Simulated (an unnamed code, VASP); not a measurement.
# Ti in VASP and in the unnamed code

```
Ti
1.0
     2.93846    0.00000    0.00000
     0.00000    4.65063    0.00000
     0.00000    0.00000   26.02738
Ti
10
Cartesian
  0.0000 3.4880 7.5969
  1.4692 1.1627 8.4193
  1.4692 3.4880 10.0277
  0.0000 1.1627 10.9040
  0.0000 3.4880 12.5846
  1.4692 1.1627 13.4428
  1.4692 3.4880 15.1234
  0.0000 1.1627 15.9997
  0.0000 3.4880 17.6081
  1.4692 1.1627 18.4304
```

Alike in both runs: functional PBE; k mesh 12 × 8 × 1; occupations gaussian, width 0.1 eV; no spin polarisation.

The unnamed code relaxed the structure, and its values are those at the end. VASP's run is a single point on that final structure, the one shown.

|  | VASP | unnamed code |
| --- | --- | --- |
| version | VASP 6.6.1 | unnamed code |
| potentials or method | VASP PAW PBE potentials, release 64 (Ti_sv) | scalar-relativistic, plane waves, PAW |
| plane-wave cutoff (eV) | 520 | 420 |
| valence electrons in the cell | 120 | 120 |

|  | VASP | unnamed code | unnamed code less VASP |
| --- | --- | --- | --- |
| gap on the k mesh at the Fermi level (eV) | none | none | - |
| rms of the force components (eV/Å) | 0.008 | 0.003 | -0.0044 |

A gap of «none» marks a metal or a gap that the smearing closes. The unnamed code's warnings: xc potential rough in thin density.

Time and hardware:

- unnamed code: 251 s of wall time on 1 thread of an Intel Xeon 6975P-C (Granite Rapids), started by `dft run input.yaml --threads 1 --pin off --max-ram 2560MiB --backend cpu --events-out ev --progress --plain --runs-dir out`.

Each time is that of a single run on a shared host, so it is rough. The unnamed code's time covers its whole relaxation, of 4 steps. The unnamed code was a development build. These times show the scale of the cost.
